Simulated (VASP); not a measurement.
The system is InGaP2.

```
CELL_PARAMETERS angstrom
4.00433 0.00000 0.00000
0.00000 4.00433 0.00000
0.00000 0.00000 5.71260
ATOMIC_POSITIONS crystal
Ga 0.00000 0.00000 0.00000
P 0.00000 0.50000 0.22865
P 0.50000 0.00000 0.77135
In 0.50000 0.50000 0.50000
```

Base run:

```yaml
Program: VASP 6.6.1
Functional: PBE
Potentials_or_basis: VASP PAW PBE potentials, release 64 (Ga_d, P, In_d)
Cutoff: 500 eV
k_mesh: 6 × 6 × 4
Occupations: gaussian, width 0.01 eV
Spin: no spin polarisation
```

Its results: band gap on the k mesh 0.92 eV, direct; pressure 2.0 GPa; largest force 0.014 eV/Å.

Question: The run is repeated on the same cell with these changes: functional from PBE to r2SCAN; cutoff from 500 eV to 550 eV. What comes out?

Answer: Band gap on the k mesh 1.35 eV, direct; pressure -0.1 GPa; largest force 0.010 eV/Å.

r2SCAN gives the wider gap, since meta-GGAs in the generalised Kohn-Sham scheme recover part of the derivative discontinuity.

Caveats: spin-orbit coupling is left out, which moves the levels of the heavy elements; the PAW data sets were made with another functional, which shifts forces and pressure a little (some runs).

A k mesh can miss the band edges.

Wall times with 4 atoms in the input: PBE single point, 34 s; r2SCAN single point, 1.7 min. They ran on one MPI rank of Intel Xeon 6975P-C (Granite Rapids). Launch command: `mpirun -np 1 vasp_std > vasp.out`. The times give a sense of scale, and aren't a controlled comparison. The hosts were shared, so the times are rough.
